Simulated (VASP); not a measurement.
Input of a VASP 6.6.1 run:

The input INCAR:

```
SYSTEM = Zn
  PREC = Accurate
  ENCUT = 600
  EDIFF = 1E-7
  ISMEAR = 1
  SIGMA = 0.1
  LREAL = .FALSE.
  LASPH = .TRUE.
  NELM = 80
  ALGO = Normal
  ISIF = 3
  LWAVE = .FALSE.
  LCHARG = .FALSE.
  GGA = PS
  IBRION = 2
  NSW = 80
  EDIFFG = -0.01
  PSTRESS = 80.0
```

Contents of KPOINTS:

```
regular mesh
0
G
  14 14 7
  0 0 0
```

File POSCAR:

```
Zn
1.0
    2.6700000000      0.0000000000      0.0000000000
   -1.3350000000      2.3122880000      0.0000000000
    0.0000000000      0.0000000000      4.9660000000
Zn
2
Direct
    0.3333333333      0.6666666667      0.2500000000
    0.6666666667      0.3333333333      0.7500000000
```

Potentials or basis: VASP PAW PBE potentials, release 64 (Zn).

Launch:

```console
$ cat potpaw_PBE.64/Zn/POTCAR > POTCAR
$ mpirun -np 1 vasp_std > vasp.out
```

**Question.** Estimate the relaxed volume.

**Answer.** 13.08 Å³/atom.

**Question.** Predict the relaxed cell.

**Answer.** a = 2.594 Å, b = 2.594 Å, c = 4.492 Å, α = 90.00°, β = 90.00°, γ = 120.00°.

Final structure:
```
Zn
1.0
     2.59376    0.00000    0.00000
    -1.29688    2.24626    0.00000
     0.00000    0.00000    4.49156
Zn
2
Cartesian
  0.0000 1.4975 1.1229
  1.2969 0.7488 3.3687
```

Caveat: the cell is relaxed towards a set pressure, so the run minimises the enthalpy, not the energy; the PAW data sets were made with another functional, which shifts forces and pressure a little.

The PBEsol cell relaxation behind this (2 atoms in its input) took 3.9 min (wall time) on one MPI rank of Intel Xeon Platinum 8259CL (Skylake/Cascade Lake). The host was shared, so the time is rough.
